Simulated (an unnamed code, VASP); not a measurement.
## CaF2 in VASP and in the unnamed code

INCAR

```
SYSTEM = CaF2
ALGO = Normal
EDIFF = 1E-6
ENCUT = 600
GGA = CA
GGA_COMPAT = .FALSE.
ISIF = 2
ISMEAR = -1
LASPH = .TRUE.
LCHARG = .TRUE.
LELF = .TRUE.
LREAL = .FALSE.
LVHAR = .TRUE.
LWAVE = .FALSE.
NBANDS = 19
NELM = 120
PREC = Accurate
SIGMA = 0.05
```

The input KPOINTS:

```
k-points
0
G
  8 8 8
  0 0 0
```

POSCAR

```
CaF2
1.0
    0.0000000000      2.7126705887      2.7126705887
    2.7126705887      0.0000000000      2.7126705887
    2.7126705887      2.7126705887      0.0000000000
Ca F
1 2
Direct
    0.0000000000      0.0000000000      0.0000000000
    0.7500000000      0.7500000000      0.7500000000
    0.2500000000      0.2500000000      0.2500000000
```

input.yaml

```yaml
crystal:
  lattice:
    - [0.0, 2.7126705887, 2.7126705887]
    - [2.7126705887, 0.0, 2.7126705887]
    - [2.7126705887, 2.7126705887, 0.0]
  atoms:
    - { symbol: Ca, position: [0.0, 0.0, 0.0] }
    - { symbol: F, position: [0.75, 0.75, 0.75] }
    - { symbol: F, position: [0.25, 0.25, 0.25] }
kpoints:
  mp_grid: { grid: [8, 8, 8] }
scf:
  occupations: { method: fermi_dirac, width: 0.05 }
hamiltonian:
  xc: lda
  pseudopotentials: { kind: all_electron, lapw: { basis_error: 0.002 } }
output:
  forces: true
  stress: true
  eigenvalues: true
```

Change from the starting cell: volume scaled by 0.98.

Alike in both runs: task single point; functional LDA; k mesh 8 × 8 × 8; occupations fermi-dirac, width 0.05 eV; no spin polarisation.

|  | VASP | unnamed code |
| --- | --- | --- |
| version | VASP 6.6.1 | unnamed code |
| potentials or method | VASP PAW LDA potentials, release 64 (Ca_sv, F), cutoff 600 eV | all-electron LAPW, scalar-relativistic |

```csv
,VASP,unnamed code,unnamed code less VASP
gap on the k mesh at the Fermi level (eV),7.02,7.03,+0.008
least direct gap on the mesh (eV),7.29,7.29,+0.007
pressure (GPa),-4.6,-4.9,-0.33
```

LDA's correlation is that of Perdew and Zunger in VASP and of Perdew and Wang (1992) in the unnamed code. The unnamed code ran all-electron here, and VASP with PAW potentials.

Run times:

|  | VASP | unnamed code |
| --- | --- | --- |
| wall time | not given | 3.8 s |
| run on | 1 core | 2 threads |
| processor | Intel Xeon 8259CL | AMD EPYC 7R43 (Zen 3) |
| launch command | `mpirun -np 1 vasp_std > vasp.out` | `dft run input.yaml --threads 2 --pin off --max-ram 6144MiB --backend cpu --events-out ev --progress --plain --runs-dir out` |

Each time is that of a single run on a host shared with other jobs, which can slow it. A time includes anything else that the run computed. The unnamed code was a development build. These times show the scale of the cost.
